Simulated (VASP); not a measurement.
# Be2Se3 (P-62m) in VASP: single point with PBE

Aim: the single point of Be2Se3 with PBE.

Everything below comes from runs of VASP 6.6.1. Logs are shortened: lines on timing, memory, paths and dates and some standing lists are left out, and cuts for length are marked.

**1. The cell of the first run**

The structure is hexagonal, space group P-62m (No. 189). Conventional cell: a = 5.773 Å, b = 5.773 Å, c = 4.033 Å, α = 90.00°, β = 90.00°, γ = 120.00°. Within 2.7 Å of Be (site symmetry -62m) lie 2 Be at 2.02 Å. Be (site symmetry -62m) has 2 Be at 2.02 Å and 3 Se at 2.07 Å within 2.7 Å. Se (site symmetry m2m) has 1 Be at 2.07 Å within 2.7 Å.

The cell was generated, and may not be a known phase.

**2. Single point, PBE**

INCAR

```
SYSTEM = Be2Se3
ALGO = Normal
EDIFF = 1E-6
ENCUT = 600
GGA = PE
GGA_COMPAT = .False.
ISIF = 2
ISMEAR = 0
LASPH = .True.
LCHARG = .False.
LREAL = .False.
LWAVE = .False.
NBANDS = 19
NELM = 120
PREC = Accurate
SIGMA = 0.2
```

KPOINTS

```
k-points
0
Gamma
  4 4 3
  0 0 0
```

POSCAR

```
Be2Se3
1.0
    5.7734976977     -0.0000000033      0.0000000000
   -2.8867488460      4.9999956766      0.0000000000
    0.0000000000      0.0000000000      4.0326439126
Be Se
2 3
Direct
    0.0000000000      0.0000000000      0.5000000000
    0.0000000000      0.0000000000      0.0000000000
    0.6422089141      0.0000000000      0.0000000000
    0.0000000000      0.6422089141      0.0000000000
    0.3577910859      0.3577910859      0.0000000000
```

Potentials or basis: VASP PAW PBE potentials, release 64 (Be, Se).

On the command line:

```console
cat potpaw_PBE.64/Be/POTCAR potpaw_PBE.64/Se/POTCAR > POTCAR
mpirun -np 1 vasp_std > vasp.out
```

OUTCAR:

```text
SYSTEM = Be2Se3
   EDIFF = 1E-6
   ENCUT = 600
   GGA = PE
   ISIF = 2
   ISMEAR = 0
   LASPH = .True.
   LREAL = .False.
   NELM = 120
   PREC = Accurate

 ion  position               nearest neighbor table
   1  0.000  0.000  0.500-   2 2.02   2 2.02
   2  0.000  0.000  0.000-   1 2.02   1 2.02   3 2.07   5 2.07   4 2.07
   3  0.642  0.000  0.000-   2 2.07
   4  0.000  0.642  0.000-   2 2.07
   5  0.358  0.358  0.000-   2 2.07

  LATTYP: Found a hexagonal cell.
 ALAT       =     5.7734976977
 C/A-ratio  =     0.6984750187

  Lattice vectors:

 A1 = (   5.7734976977,  -0.0000000033,   0.0000000000)
 A2 = (  -2.8867488460,   4.9999956766,   0.0000000000)
 A3 = (   0.0000000000,   0.0000000000,   4.0326439126)

Analysis of symmetry for initial positions (statically):
=====================================================================
 Subroutine PRICEL returns:
 Original cell was already a primitive cell.

 Routine SETGRP: Setting up the symmetry group for a
 hexagonal supercell.

 Subroutine GETGRP returns: Found 12 space group operations
 (whereof 12 operations were pure point group operations)
 out of a pool of 24 trial point group operations.

The static configuration has the point symmetry D_3h.

Analysis of symmetry for dynamics (positions and initial velocities):
=====================================================================
 Subroutine PRICEL returns:
 Original cell was already a primitive cell.

 Routine SETGRP: Setting up the symmetry group for a
 hexagonal supercell.

 Subroutine GETGRP returns: Found 12 space group operations
 (whereof 12 operations were pure point group operations)
 out of a pool of 24 trial point group operations.

The dynamic configuration has the point symmetry D_3h.

 Subroutine INISYM returns: Found 12 space group operations
 (whereof 12 operations are pure point group operations),
 and found     1 'primitive' translations

----------------------------------------------------------------------------------------

                                     Primitive cell

  volume of cell :     116.4122

  direct lattice vectors                    reciprocal lattice vectors
     5.773497698 -0.000000003  0.000000000     0.173205231  0.100000086  0.000000000
    -2.886748846  4.999995677  0.000000000     0.000000000  0.200000173  0.000000000
     0.000000000  0.000000000  4.032643913     0.000000000  0.000000000  0.247976271

  length of vectors
     5.773497698  5.773497698  4.032643913     0.200000173  0.200000173  0.247976271

  position of ions in fractional coordinates (direct lattice)
     0.000000000  0.000000000  0.500000000
     0.000000000  0.000000000  0.000000000
     0.642208914  0.000000000  0.000000000
     0.000000000  0.642208914  0.000000000
     0.357791086  0.357791086  0.000000000

  ion indices of the primitive-cell ions
   primitive index   ion index
                 1           1
                 2           2
                 3           3
                 4           4
                 5           5

----------------------------------------------------------------------------------------

 KPOINTS: k-points

Automatic generation of k-mesh.
 Grid dimensions read from file:
 generate k-points for:    4    4    3

 Generating k-lattice:

  Cartesian coordinates                     Fractional coordinates (reciprocal lattice)
     0.043301308  0.025000022  0.000000000     0.250000000  0.000000000  0.000000000
     0.000000000  0.050000043  0.000000000     0.000000000  0.250000000  0.000000000
     0.000000000  0.000000000  0.082658757     0.000000000  0.000000000  0.333333333

  Length of vectors
     0.050000043  0.050000043  0.082658757

  Shift w.r.t. Gamma in fractional coordinates (k-lattice)
     0.000000000  0.000000000  0.000000000

 Subroutine IBZKPT returns following result:
 ===========================================

 Found      8 irreducible k-points:

 Following reciprocal coordinates:
            Coordinates               Weight
  0.000000  0.000000  0.000000      1.000000
  0.250000  0.000000  0.000000      6.000000
  0.500000  0.000000  0.000000      3.000000
  0.250000  0.250000  0.000000      6.000000
  0.000000  0.000000  0.333333      2.000000
  0.250000  0.000000  0.333333     12.000000
  0.500000  0.000000  0.333333      6.000000
  0.250000  0.250000  0.333333     12.000000
   k-points           NKPTS =      8   k-points in BZ     NKDIM =      8   number of bands    NBANDS=     19
   number of dos      NEDOS =    301   number of ions     NIONS =      5
   total plane-waves  NPLWV =  73728
   dimension x,y,z NGX =    48 NGY =   48 NGZ =   32
   dimension x,y,z NGXF=    96 NGYF=   96 NGZF=   64
   ions per type =               2   3
   NGX,Y,Z   is equivalent  to a cutoff of  13.82, 13.82, 13.19 a.u.
   NGXF,Y,Z  is equivalent  to a cutoff of  27.64, 27.64, 26.38 a.u.
 SYSTEM =  Be2Se3
   PREC   = accura    normal or accurate (medium, high low for compatibility)
   ISTART =      0    job   : 0-new  1-cont  2-samecut
   ICHARG =      2    charge: 1-file 2-atom 10-const
   ISPIN  =      1    spin polarized calculation?
   LNONCOLLINEAR =      F non collinear calculations
   LSORBIT =      F    spin-orbit coupling
   LASPH  =      T    aspherical Exc in radial PAW
   ENCUT  =  600.0 eV  44.10 Ry    6.64 a.u.  11.53 11.53  8.05*2*pi/ulx,y,z
   NELM   =    120;   NELMIN=  2; NELMDL= -5     # of ELM steps
   EDIFF  = 0.1E-05   stopping-criterion for ELM
   LREAL  =      F    real-space projection
   EDIFFG = 0.1E-04   stopping-criterion for IOM
   NSW    =      0    number of steps for IOM
   IBRION =     -1    ionic relax: 0-MD 1-quasi-New 2-CG
   NFREE  =      0    steps in history (QN), initial steepest desc. (CG)
   ISIF   =      2    stress and relaxation
   ISYM   =      2    0-nonsym 1-usesym 2-fastsym
   POTIM  = 0.5000    time-step for ionic-motion
   TEBEG  =    0.0;   TEEND  =   0.0 temperature during run
   PSTRESS=    0.0 pullay stress
   NELECT =      22.0000    total number of electrons
   NUPDOWN=      -1.0000    fix difference up-down
   EMIN   =  10.00;   EMAX   =-10.00  energy-range for DOS
   EFERMI =   0.00;   METHOD = LEGACY
   ISMEAR =     0;   SIGMA  =   0.20  broadening in eV -4-tet -1-fermi 0-gaus
   EFERMI_NEDOS =   21; number of points for ismear=-14 and -15
   IALGO  =     38    algorithm
   IMIX   =      4    mixing-type and parameters
     AMIX     =   0.40;   BMIX     =  1.00
     AMIX_MAG =   1.60;   BMIX_MAG =  1.00
  volume/ion in A,a.u.               =      23.28       157.12
  Fermi-wavevector in a.u.,A,eV,Ry     =   0.939470  1.775341 12.008553  0.882604
  Thomas-Fermi vector in A             =   2.066785
   LORBIT       =      0    0 simple, 1 ext, 2 COOP (PROOUT), +10 PAW based schemes
   GGA     = PE    functional components
   LHFCALC =     F    Hartree Fock is set to
   AEXX    =    0.0000 exact exchange contribution
   IVDW    =     0    specifies the selected vdW correction
   LEPSILON=     F    determine dielectric tensor
   LRPA    =     F    only Hartree local field effects (RPA)
 non-spin polarized calculation
 Gauss-broadening in eV      SIGMA  =   0.20
  energy-cutoff  :      600.00
  volume of cell :      116.41
 maximum number of plane-waves:      3905
 NGX is ok and might be reduce to    48

 number of electron      21.9999998 magnetization

 Free energy of the ion-electron system (eV)
  ---------------------------------------------------
  ext. energy  EPLUGINS =         0.00000000
  ---------------------------------------------------
  free energy    TOTEN  =       -16.24324942 eV

  energy without entropy =      -16.22293490  energy(sigma->0) =      -16.23309216

 E-fermi :   1.9507     XC(G=0):  -8.4137

 val. band max:        1.9243206515   @ k =   0.5000   0.0000   0.0000
 cond. band min:       2.0633279872   @ k =   0.5000   0.0000   0.3333
 fundamental gap:      0.1390073357
 Fermi energy:         1.9507025502

 k-point     1 :       0.0000    0.0000    0.0000
  band No.  band energies     occupation
      1     -11.8327      2.00000
      2     -10.0397      2.00000
      3     -10.0397      2.00000
      4      -3.2067      2.00000
      5      -2.2797      2.00000
      6      -2.2797      2.00000
[... 11 lines left out ...]
     18       9.7374      0.00000
     19       9.7374      0.00000

 k-point     2 :       0.2500    0.0000    0.0000
  band No.  band energies     occupation
      1     -11.6024      2.00000
      2     -10.3114      2.00000
      3     -10.1756      2.00000
      4      -3.4726      2.00000
      5      -2.4801      2.00000
      6      -1.2786      2.00000
[... 11 lines left out ...]
     18       9.2442      0.00000
     19       9.6851      0.00000

 k-point     3 :       0.5000    0.0000    0.0000
  band No.  band energies     occupation
      1     -10.9937      2.00000
      2     -10.9919      2.00000
      3     -10.2827      2.00000
      4      -3.6250      2.00000
      5      -1.7659      2.00000
      6      -0.9170      2.00000
[... 11 lines left out ...]
     18       9.1823      0.00000
     19       9.2637      0.00000

 k-point     4 :       0.2500    0.2500    0.0000
  band No.  band energies     occupation
      1     -11.1828      2.00000
      2     -10.5530      2.00000
      3     -10.5466      2.00000
      4      -3.2512      2.00000
      5      -2.3590      2.00000
      6      -1.0102      2.00000
[... 11 lines left out ...]
     18       8.4376      0.00000
     19       8.5766      0.00000

 k-point     5 :       0.0000    0.0000    0.3333
  band No.  band energies     occupation
      1     -11.6600      2.00000
      2      -9.9050      2.00000
      3      -9.9050      2.00000
      4      -3.2073      2.00000
      5      -2.6823      2.00000
      6      -1.9883      2.00000
[... 11 lines left out ...]
     18       9.5776      0.00000
     19       9.9740      0.00000

 k-point     6 :       0.2500    0.0000    0.3333
  band No.  band energies     occupation
      1     -11.4329      2.00000
      2     -10.1684      2.00000
      3     -10.0371      2.00000
      4      -3.2592      2.00000
      5      -2.7305      2.00000
      6      -2.1949      2.00000
[... 11 lines left out ...]
     18       9.2628      0.00000
     19       9.8020      0.00000

 k-point     7 :       0.5000    0.0000    0.3333
  band No.  band energies     occupation
      1     -10.8426      2.00000
      2     -10.8248      2.00000
      3     -10.1416      2.00000
      4      -3.3626      2.00000
      5      -2.5178      2.00000
      6      -1.4154      2.00000
[... 11 lines left out ...]
     18       9.0816      0.00000
     19       9.6590      0.00000

 k-point     8 :       0.2500    0.2500    0.3333
  band No.  band energies     occupation
      1     -11.0203      2.00000
      2     -10.4027      2.00000
      3     -10.3988      2.00000
      4      -3.0487      2.00000
      5      -2.4241      2.00000
      6      -2.0975      2.00000
[... 11 lines left out ...]
     18       8.6446      0.00000
     19       9.3346      0.00000

------------------------ aborting loop because EDIFF is reached ----------------------------------------

  FORCE on cell =-STRESS in cart. coord.  units (eV):
  Direction    XX          YY          ZZ          XY          YZ          ZX
  --------------------------------------------------------------------------------------
  -------------------------------------------------------------------------------------
  Total       -0.3729669     -0.3729669      0.0230837      0.0000000      0.0000000      0.0000000
  in kB       -5.1331313     -5.1331313      0.3176999      0.0000000      0.0000000      0.0000000
  external PRESSURE =      -3.3161876 kB  Pullay stress =       0.0000000 kB

 VOLUME and BASIS-vectors are now :
 -----------------------------------------------------------------------------
  energy-cutoff  :      600.00
  volume of cell :      116.41
      direct lattice vectors                 reciprocal lattice vectors
     5.773497698 -0.000000003  0.000000000     0.173205231  0.100000086  0.000000000
    -2.886748846  4.999995677  0.000000000     0.000000000  0.200000173  0.000000000
     0.000000000  0.000000000  4.032643913     0.000000000  0.000000000  0.247976271

 POSITION                                       TOTAL-FORCE (eV/Angst)
 -----------------------------------------------------------------------------------
      0.00000      0.00000      2.01632         0.000000      0.000000      0.000000
      0.00000      0.00000      0.00000         0.000000      0.000000      0.000000
      3.70779     -0.00000      0.00000         0.053453     -0.000000      0.000000
     -1.85390      3.21104      0.00000        -0.026726      0.046291      0.000000
      1.03285      1.78895      0.00000        -0.026726     -0.046291     -0.000000
 -----------------------------------------------------------------------------------
    total drift:                               -0.000000     -0.000000     -0.000000

  FREE ENERGIE OF THE ION-ELECTRON SYSTEM (eV)
  ---------------------------------------------------
  free  energy   TOTEN  =       -16.2432494250 eV

  energy  without entropy=      -16.2229349020  energy(sigma->0) =      -16.23309216
```

Wall time 44 s (1 thread of Intel Xeon 8481C, shared host); peak memory 0.24 GiB.

Results:

| Quantity | Value |
| --- | --- |
| Free energy | -16.2432 eV |
| Pressure | -0.3 GPa |
| Largest force | 0.053 eV/Å |
| Band gap on the k mesh | zero (bands 11 and 12 overlap by 1.04 eV) |

Forces in eV/Å, atoms in the order of the input:
```
Be   0.000  0.000  0.000
Be   0.000  0.000  0.000
Se   0.053  0.000  0.000
Se  -0.027  0.046  0.000
Se  -0.027 -0.046  0.000
```

Caveat: the k points lie up to 0.52 Å⁻¹ apart, too coarse for converged energies and pressures of a metal.

The gap in the log of VASP goes by the Fermi energy; the results here count the filled bands.